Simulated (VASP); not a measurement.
Set up this calculation in VASP 6.6.1, as the native input.

- Task: single point
- Functional: PBE
- Potentials or basis: VASP PAW PBE potentials, release 64 (Au)
- Cutoff: 520 eV
- k mesh: 13 × 13 × 1
- Occupations: fermi-dirac, width 0.05 eV
- Spin: no spin polarisation
- Dipole correction: yes
- k mesh for the DOS: 20 × 20 × 1
- Occupations for the DOS: tetrahedron
- Further INCAR settings: ALGO = Normal; EDIFF = 1e-07

Au, a slab with vacuum:

```
Au
1.0
     2.94010    0.00000    0.00000
    -1.47005    2.54620    0.00000
     0.00000    0.00000   20.80120
Au
3
Cartesian
  0.0000 0.8487 8.0000
  0.0000 2.5462 10.4006
  1.4700 1.6975 12.8012
```

One way to write it, as run:

POSCAR

```
Au
1.0
    2.9400990585      0.0000000000      0.0000000000
   -1.4700495293      2.5462004743      0.0000000000
    0.0000000000      0.0000000000     20.8012000000
Au
3
Direct
    0.1666666665      0.3333333335      0.3845941183
    0.5000000005      0.9999999995      0.4999999997
    0.8333333335      0.6666666665      0.6154058817
```

INCAR.step1

```
PREC = Accurate
ENCUT = 520
EDIFF = 1E-7
ISMEAR = -1
SIGMA = 0.05
LREAL = F
LASPH = T
NELM = 80
ALGO = Normal
ISIF = 2
LWAVE = F
LCHARG = T
LMAXMIX = 4
LDIPOL = T
IDIPOL = 3
DIPOL = 0.5 0.5 0.500
GGA = PE
NBANDS = 24
```

KPOINTS.step1

```
Automatic mesh
0
Gamma
  13 13 1
```

INCAR.step2

```
PREC = Accurate
ENCUT = 520
EDIFF = 1E-7
ISMEAR = -5
SIGMA = 0.05
LREAL = F
LASPH = T
NELM = 80
ALGO = Normal
ISIF = 2
LWAVE = F
LCHARG = F
LMAXMIX = 4
LDIPOL = T
IDIPOL = 3
DIPOL = 0.5 0.5 0.500
GGA = PE
LORBIT = 10
NEDOS = 1001
ICHARG = 11
```

KPOINTS.step2

```
Automatic mesh
0
Gamma
  20 20 1
```

Potentials or basis: VASP PAW PBE potentials, release 64 (Au).

The run is started by

```bash
$ cat potpaw_PBE.64/Au/POTCAR > POTCAR
$ cp INCAR.step1 INCAR
$ cp KPOINTS.step1 KPOINTS
$ mpirun -np 1 vasp_std > vasp.out
$ cp INCAR.step2 INCAR
$ cp KPOINTS.step2 KPOINTS
$ mpirun -np 1 vasp_std > vasp.out
```

It gave:

| Quantity | Value |
| --- | --- |
| Valence electrons inside the program's atomic spheres | Au 9.55, 9.58 (each value once) |

It took 2.5 min on 1 thread of Intel(R) Xeon(R) Platinum 8175M CPU @ 2.50GHz (Skylake/Cascade Lake), with other jobs on the host, peak memory 0.32 GiB.
